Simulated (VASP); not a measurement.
# Al in VASP: single point with PBE+D3(BJ)

Aim: the single point of Al with PBE+D3(BJ).

Everything below comes from runs of VASP 6.6.1. Logs are shortened: lines on timing, memory, paths and dates and some standing lists are left out, and cuts for length are marked.

## 1. The cell of the first run

The cell holds a slab with vacuum, 4 atoms: a = 2.828 Å, b = 2.828 Å, c = 25.721 Å, α = 90.00°, β = 90.00°, γ = 90.00°.

## 2. Single point, PBE+D3(BJ)

INCAR

```
SYSTEM = Al
PREC = Accurate
ENCUT = 400
EDIFF = 1E-6
ISMEAR = 1
SIGMA = 0.1
LREAL = .False.
LASPH = .True.
NELM = 120
ALGO = Normal
ISIF = 2
LWAVE = .False.
LCHARG = .True.
LDIPOL = .True.
IDIPOL = 3
DIPOL = 0.5 0.5 0.682
GGA = PE
IVDW = 12
LELF = .True.
LVHAR = .True.
LVACPOTAV = .True.
NBANDS = 14
GGA_COMPAT = .False.
NELMDL = -8
```

KPOINTS

```
regular mesh
0
Gamma
  12 12 1
  0 0 0
```

POSCAR

```
Al
1.0
    2.8278535258      0.0000000000      0.0000000000
    0.0000000000      2.8278535258      0.0000000000
    0.0000000000      0.0000000000     25.7214381328
Al
4
Direct
    0.0000000000      0.0000000000      0.5635258553
    0.5000000000      0.5000000000      0.6426810021
    0.0000000000      0.0000000000      0.7209825042
    0.5000000000      0.5000000000      0.8001806107
```

Potentials or basis: VASP PAW PBE potentials, release 64 (Al).

Launch:

```console
cat potpaw_PBE.64/Al/POTCAR > POTCAR
mpirun -np 1 vasp_std > vasp.out
```

OUTCAR:

```text
SYSTEM = Al
   PREC = Accurate
   ENCUT = 400
   EDIFF = 1E-6
   ISMEAR = 1
   LREAL = .False.
   LASPH = .True.
   NELM = 120
   ISIF = 2
   GGA = PE
   IVDW = 12
   NELMDL = -8
 IVDW          = 12

 ion  position               nearest neighbor table
   1  0.000  0.000  0.564-   2 2.85   2 2.85   2 2.85   2 2.85
   2  0.500  0.500  0.643-   3 2.84   3 2.84   3 2.84   3 2.84   1 2.85   1 2.85   1 2.85   1 2.85

   3  0.000  0.000  0.721-   2 2.84   2 2.84   2 2.84   2 2.84   4 2.85   4 2.85   4 2.85   4 2.85

   4  0.500  0.500  0.800-   3 2.85   3 2.85   3 2.85   3 2.85

  LATTYP: Found a simple tetragonal cell.
 ALAT       =     2.8278535258
 C/A-ratio  =     9.0957462606

  Lattice vectors:

 A1 = (   2.8278535258,   0.0000000000,   0.0000000000)
 A2 = (   0.0000000000,   2.8278535258,   0.0000000000)
 A3 = (   0.0000000000,   0.0000000000,  25.7214381328)

Analysis of symmetry for initial positions (statically):
=====================================================================
 Subroutine PRICEL returns:
 Original cell was already a primitive cell.

 Routine SETGRP: Setting up the symmetry group for a
 simple tetragonal supercell.

 Subroutine GETGRP returns: Found  8 space group operations
 (whereof  8 operations were pure point group operations)
 out of a pool of 16 trial point group operations.

The static configuration has the point symmetry C_4v.

Analysis of symmetry for dynamics (positions and initial velocities):
=====================================================================
 Subroutine PRICEL returns:
 Original cell was already a primitive cell.

 Routine SETGRP: Setting up the symmetry group for a
 simple tetragonal supercell.

 Subroutine GETGRP returns: Found  8 space group operations
 (whereof  8 operations were pure point group operations)
 out of a pool of 16 trial point group operations.

The dynamic configuration has the point symmetry C_4v.

 Subroutine INISYM returns: Found  8 space group operations
 (whereof  8 operations are pure point group operations),
 and found     1 'primitive' translations

----------------------------------------------------------------------------------------

                                     Primitive cell

  volume of cell :     205.6881

  direct lattice vectors                    reciprocal lattice vectors
     2.827853526  0.000000000  0.000000000     0.353625105  0.000000000  0.000000000
     0.000000000  2.827853526  0.000000000     0.000000000  0.353625105  0.000000000
     0.000000000  0.000000000 25.721438133     0.000000000  0.000000000  0.038878075

  length of vectors
     2.827853526  2.827853526 25.721438133     0.353625105  0.353625105  0.038878075

  position of ions in fractional coordinates (direct lattice)
     0.000000000  0.000000000  0.563525855
     0.500000000  0.500000000  0.642681002
     0.000000000  0.000000000  0.720982504
     0.500000000  0.500000000  0.800180611

  ion indices of the primitive-cell ions
   primitive index   ion index
                 1           1
                 2           2
                 3           3
                 4           4

----------------------------------------------------------------------------------------

 KPOINTS: regular mesh

Automatic generation of k-mesh.
 Grid dimensions read from file:
 generate k-points for:   12   12    1

 Generating k-lattice:

  Cartesian coordinates                     Fractional coordinates (reciprocal lattice)
     0.029468759  0.000000000  0.000000000     0.083333333  0.000000000  0.000000000
     0.000000000  0.029468759  0.000000000     0.000000000  0.083333333  0.000000000
     0.000000000  0.000000000  0.038878075     0.000000000  0.000000000  1.000000000

  Length of vectors
     0.029468759  0.029468759  0.038878075

  Shift w.r.t. Gamma in fractional coordinates (k-lattice)
     0.000000000  0.000000000  0.000000000

 Subroutine IBZKPT returns following result:
 ===========================================

 Found     28 irreducible k-points:

 Following reciprocal coordinates:
            Coordinates               Weight
  0.000000  0.000000  0.000000      1.000000
  0.083333  0.000000  0.000000      4.000000
  0.166667  0.000000  0.000000      4.000000
  0.250000  0.000000  0.000000      4.000000
  0.333333  0.000000  0.000000      4.000000
  0.416667  0.000000  0.000000      4.000000
[... 16 lines left out ...]
  0.333333  0.333333  0.000000      4.000000
  0.416667  0.333333  0.000000      8.000000
 [... further k-points ...]
   k-points           NKPTS =     28   k-points in BZ     NKDIM =     28   number of bands    NBANDS=     14
   number of dos      NEDOS =    301   number of ions     NIONS =      4
   total plane-waves  NPLWV =  54432
   dimension x,y,z NGX =    18 NGY =   18 NGZ =  168
   dimension x,y,z NGXF=    36 NGYF=   36 NGZF=  336
   ions per type =               4
   NGX,Y,Z   is equivalent  to a cutoff of  10.58, 10.58, 10.86 a.u.
   NGXF,Y,Z  is equivalent  to a cutoff of  21.16, 21.16, 21.72 a.u.
 SYSTEM =  Al
   PREC   = accura    normal or accurate (medium, high low for compatibility)
   ISTART =      0    job   : 0-new  1-cont  2-samecut
   ICHARG =      2    charge: 1-file 2-atom 10-const
   ISPIN  =      1    spin polarized calculation?
   LNONCOLLINEAR =      F non collinear calculations
   LSORBIT =      F    spin-orbit coupling
   LASPH  =      T    aspherical Exc in radial PAW
   ENCUT  =  400.0 eV  29.40 Ry    5.42 a.u.   4.61  4.61 41.95*2*pi/ulx,y,z
   NELM   =    120;   NELMIN=  2; NELMDL= -8     # of ELM steps
   EDIFF  = 0.1E-05   stopping-criterion for ELM
   LREAL  =      F    real-space projection
   EDIFFG = 0.1E-04   stopping-criterion for IOM
   NSW    =      0    number of steps for IOM
   IBRION =     -1    ionic relax: 0-MD 1-quasi-New 2-CG
   NFREE  =      0    steps in history (QN), initial steepest desc. (CG)
   ISIF   =      2    stress and relaxation
   ISYM   =      2    0-nonsym 1-usesym 2-fastsym
   POTIM  = 0.5000    time-step for ionic-motion
   TEBEG  =    0.0;   TEEND  =   0.0 temperature during run
   PSTRESS=    0.0 pullay stress
   NELECT =      12.0000    total number of electrons
   NUPDOWN=      -1.0000    fix difference up-down
   EMIN   =  10.00;   EMAX   =-10.00  energy-range for DOS
   EFERMI =   0.00;   METHOD = LEGACY
   ISMEAR =     1;   SIGMA  =   0.10  broadening in eV -4-tet -1-fermi 0-gaus
   EFERMI_NEDOS =   21; number of points for ismear=-14 and -15
   IALGO  =     38    algorithm
   IMIX   =      4    mixing-type and parameters
     AMIX     =   0.40;   BMIX     =  1.00
     AMIX_MAG =   1.60;   BMIX_MAG =  1.00
  volume/ion in A,a.u.               =      51.42       347.01
  Fermi-wavevector in a.u.,A,eV,Ry     =   0.634939  1.199861  5.485161  0.403148
  Thomas-Fermi vector in A             =   1.699104
   LORBIT       =      0    0 simple, 1 ext, 2 COOP (PROOUT), +10 PAW based schemes
   GGA     = PE    functional components
   LHFCALC =     F    Hartree Fock is set to
   AEXX    =    0.0000 exact exchange contribution
   IVDW    =    12    specifies the selected vdW correction
   LEPSILON=     F    determine dielectric tensor
   LRPA    =     F    only Hartree local field effects (RPA)
 non-spin polarized calculation
 Methfessel and Paxton  Order N= 1 SIGMA  =   0.10
  energy-cutoff  :      400.00
  volume of cell :      205.69
 maximum number of plane-waves:      3803
   NGX =  9   NGY =  9   NGZ = 83

 dipolmoment           0.000000      0.000000      0.000011 electrons x Angstroem

 number of electron      12.0000000 magnetization

 dipolmoment           0.000000      0.000000     -0.000021 electrons x Angstroem

 Free energy of the ion-electron system (eV)
  ---------------------------------------------------
  ext. energy  EPLUGINS =         0.00000000
  ---------------------------------------------------
  free energy    TOTEN  =       -14.04111815 eV

  energy without entropy =      -14.03765161  energy(sigma->0) =      -14.03996264

 E-fermi :  -0.3141     XC(G=0):  -4.0159

 val. band max:       -0.3251529618   @ k =   0.5000   0.4167   0.0000
 cond. band min:      -0.2810793168   @ k =   0.2500   0.2500   0.0000
 fundamental gap:      0.0440736449
 Fermi energy:        -0.3141095981

 k-point     1 :       0.0000    0.0000    0.0000
  band No.  band energies     occupation
      1     -11.0902      2.00000
      2      -9.7014      2.00000
      3      -7.5840      2.00000
      4      -4.7403      2.00000
      5      -2.4128      2.00000
      6       1.0440     -0.00000
      7       3.0814      0.00000
      8       3.9378      0.00000
      9       4.1209      0.00000
     10       5.2774      0.00000
     11       5.3349      0.00000
     12       5.5090      0.00000
     13       5.9538      0.00000
     14       5.9538      0.00000

 k-point     2 :       0.0833    0.0000    0.0000
  band No.  band energies     occupation
      1     -10.9620      2.00000
      2      -9.5742      2.00000
      3      -7.4582      2.00000
      4      -4.6152      2.00000
      5      -2.2936      2.00000
      6       1.1588     -0.00000
      7       3.2053      0.00000
      8       3.5041      0.00000
      9       4.0722      0.00000
     10       4.2468      0.00000
     11       4.7693      0.00000
     12       5.4197      0.00000
     13       5.4637      0.00000
     14       6.0634      0.00000
[... 343 lines left out ...]
      1      -7.0499      2.00000
      2      -5.6925      2.00000
      3      -3.6206      2.00000
      4      -1.8330      2.00000
      5      -0.8956      2.00000
      6      -0.5491      2.00441
      7      -0.2497      0.12272
      8       0.9531     -0.00000
      9       1.4192     -0.00000
     10       1.4741     -0.00000
     11       3.0955      0.00000
     12       4.0996      0.00000
     13       4.7070      0.00000
     14       4.9699      0.00000

 k-point    24 :       0.4167    0.3333    0.0000
  band No.  band energies     occupation
      1      -5.9394      2.00000
      2      -4.5926      2.00000
      3      -3.0870      2.00000
      4      -2.5365      2.00000
      5      -1.7687      2.00000
      6      -0.0180     -0.00023
      7       0.2221     -0.00000
      8       0.4863     -0.00000
      9       1.4992     -0.00000
     10       2.3305      0.00000
     11       2.9514      0.00000
     12       3.1811      0.00000
     13       3.5336      0.00000
     14       4.2656      0.00000

 [... further k-points ...]

------------------------ aborting loop because EDIFF is reached ----------------------------------------

 Edisp (eV)   -0.98172

 E8    (eV) :    -0.4570

  FORCE on cell =-STRESS in cart. coord.  units (eV):
  Direction    XX          YY          ZZ          XY          YZ          ZX
  --------------------------------------------------------------------------------------
  -------------------------------------------------------------------------------------
  Total      -2.08657    -2.08657    -0.05866     0.00000     0.00000     0.00000
  in kB     -16.25306   -16.25306    -0.45694     0.00000     0.00000     0.00000
  external pressure =      -10.99 kB  Pullay stress =        0.00 kB

 VOLUME and BASIS-vectors are now :
 -----------------------------------------------------------------------------
  energy-cutoff  :      400.00
  volume of cell :      205.69
      direct lattice vectors                 reciprocal lattice vectors
     2.827853526  0.000000000  0.000000000     0.353625105  0.000000000  0.000000000
     0.000000000  2.827853526  0.000000000     0.000000000  0.353625105  0.000000000
     0.000000000  0.000000000 25.721438133     0.000000000  0.000000000  0.038878075

 POSITION                                       TOTAL-FORCE (eV/Angst)
 -----------------------------------------------------------------------------------
      0.00000      0.00000     14.49470         0.000000      0.000000      0.005271
      1.41393      1.41393     16.53068         0.000000     -0.000000      0.003918
      0.00000      0.00000     18.54471         0.000000      0.000000     -0.001447
      1.41393      1.41393     20.58180         0.000000      0.000000     -0.007742
 -----------------------------------------------------------------------------------
    total drift:                               -0.000000     -0.000000      0.000006

  FREE ENERGIE OF THE ION-ELECTRON SYSTEM (eV)
  ---------------------------------------------------
  free  energy   TOTEN  =       -15.0228344343 eV

  energy  without entropy=      -15.0193678903  energy(sigma->0) =      -15.02167892

 vacuum level on the upper side and lower side of the slab         3.993         3.993
```

Run time: 92 s. Hardware: 1 thread of Intel Xeon 8481C, shared host; peak memory 0.24 GiB.

What came out:

| Property | Result |
| --- | --- |
| Free energy | -15.0228 eV |
| Largest force | 0.008 eV/Å |
| Band gap on the k mesh | zero (bands 6 and 7 overlap by 2.64 eV) |
| Dispersion energy per atom | -0.245 eV |

Forces in eV/Å, atoms in the order of the input:
```
Al   0.000  0.000  0.005
Al   0.000  0.000  0.004
Al   0.000  0.000 -0.001
Al   0.000  0.000 -0.008
```

The gap in the log of VASP goes by the Fermi energy; the results here count the filled bands.